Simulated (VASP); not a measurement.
Here is a VASP 6.6.1 calculation.

INCAR

```
SYSTEM = Ta3N
PREC = Accurate
ENCUT = 520
EDIFF = 1E-7
ISMEAR = 0
SIGMA = 0.15
LREAL = .FALSE.
LASPH = .TRUE.
NELM = 100
ALGO = Fast
ISIF = 2
LWAVE = .FALSE.
LCHARG = .FALSE.
GGA = PS
NBANDS = 27
```

Contents of KPOINTS:

```
Automatic mesh
0
G
  18 18 8
  0 0 0
```

Contents of POSCAR:

```
Ta3N
1.0
    3.2405449511      0.0000000000      0.0000000000
   -1.6202724756      2.8063942498      0.0000000000
    0.0000000000      0.0000000000      6.8539311078
Ta N
3 1
Direct
    0.0000000000      0.0000000000      0.5000000000
    0.3333333333      0.6666666667      0.1725859884
    0.6666666667      0.3333333333      0.8274140116
    0.0000000000      0.0000000000      0.0000000000
```

Potentials or basis: VASP PAW PBE potentials, release 64 (Ta_pv, N).

Command:

```console
$ cat potpaw_PBE.64/Ta_pv/POTCAR potpaw_PBE.64/N/POTCAR > POTCAR
$ mpirun -np 1 vasp_std > vasp.out
```

**Question.** Estimate the largest force.

**Answer.** 1.084 eV/Å.

**Question.** What does it give for the band gap on the k mesh?

**Answer.** Zero (bands 19 and 20 overlap by 0.73 eV).

Stress tensor (GPa, compression positive):
```
-20.66   0.00   0.00
  0.00 -20.66   0.00
  0.00   0.00  -2.35
```

Caveat: the cell differs from its parent crystal (strain +0.080 along x and y, -0.080 along z); the stress differs along the axes, from -21 to -2 GPa; the PAW data sets were made with another functional, which shifts forces and pressure a little; spin-orbit coupling is left out, which moves the levels of the heavy elements.

Time and hardware: the PBEsol single point behind this (4 atoms in its input) took 15 min (wall time) on one MPI rank of virtual AMD Turin. The host was shared, so the time is rough.
